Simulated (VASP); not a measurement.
Wanted: the native input for a VASP 6.6.1 run.

```yaml
Task: single point
Functional: PBE
Potentials_or_basis: VASP PAW PBE potentials, release 64 (Sb, Mn_pv)
Cutoff: 520 eV
k_mesh: 7 × 7 × 5
Occupations: fermi-dirac, width 0.05 eV
Spin: collinear spin, antiferromagnetic start
Starting_moments: "[0.0, 0.0, 4.0, -4.0] μB"
Dipole_correction: no
Further_INCAR_settings: ALGO = Normal; EDIFF = 1e-06; NBANDS = 30
```

The structure of MnSb lies in POSCAR:

```
MnSb
1.0
    4.1500000000      0.0000000000      0.0000000000
   -2.0750000000      3.5940054257      0.0000000000
    0.0000000000      0.0000000000      5.7800000000
Sb Mn
2 2
Direct
    0.6666666667      0.3333333333      0.7500000000
    0.3333333333      0.6666666667      0.2500000000
    0.0000000000      0.0000000000      0.5000000000
    0.0000000000      0.0000000000      0.0000000000
```

One way to write it, as run:

INCAR

```
SYSTEM = MnSb
ALGO = Normal ; EDIFF = 1E-6
ENCUT = 520 ; GGA = PE
ISIF = 2 ; ISMEAR = -1
ISPIN = 2 ; LASPH = .True.
LCHARG = .False. ; LMAXMIX = 4
LORBIT = 11 ; LREAL = .False.
LWAVE = .False. ; MAGMOM = 0 0 4 -4
NBANDS = 30 ; NELM = 150
PREC = Accurate ; SIGMA = 0.05
```

KPOINTS

```
k-points
0
Gamma
  7 7 5
  0 0 0
```

Potentials or basis: VASP PAW PBE potentials, release 64 (Sb, Mn_pv).

Run with:

```sh
$ cat potpaw_PBE.64/Sb/POTCAR potpaw_PBE.64/Mn_pv/POTCAR > POTCAR
$ mpirun -np 1 vasp_std > vasp.out
```

Results of the run:

```json
{
 "Pressure": "-3.6 GPa",
 "Band gap on the k mesh": "zero (filled and empty bands overlap)",
 "Net moment": "0.00 μB per cell",
 "Site moments": "Sb +0.00; Mn +3.33, -3.33 μB",
 "Valence electrons inside the program's atomic spheres": "Sb 2.44; Mn 11.52"
}
```

Caveat: the cell stands under tension; the antiferromagnetic order is the one typed at the start, and another may lie lower; spin-orbit coupling is left out, which moves the levels of the heavy elements.

It took 64 s on 1 thread of Intel(R) Xeon(R) 6975P-C (Granite Rapids), with other jobs on the host, peak memory 0.29 GiB.
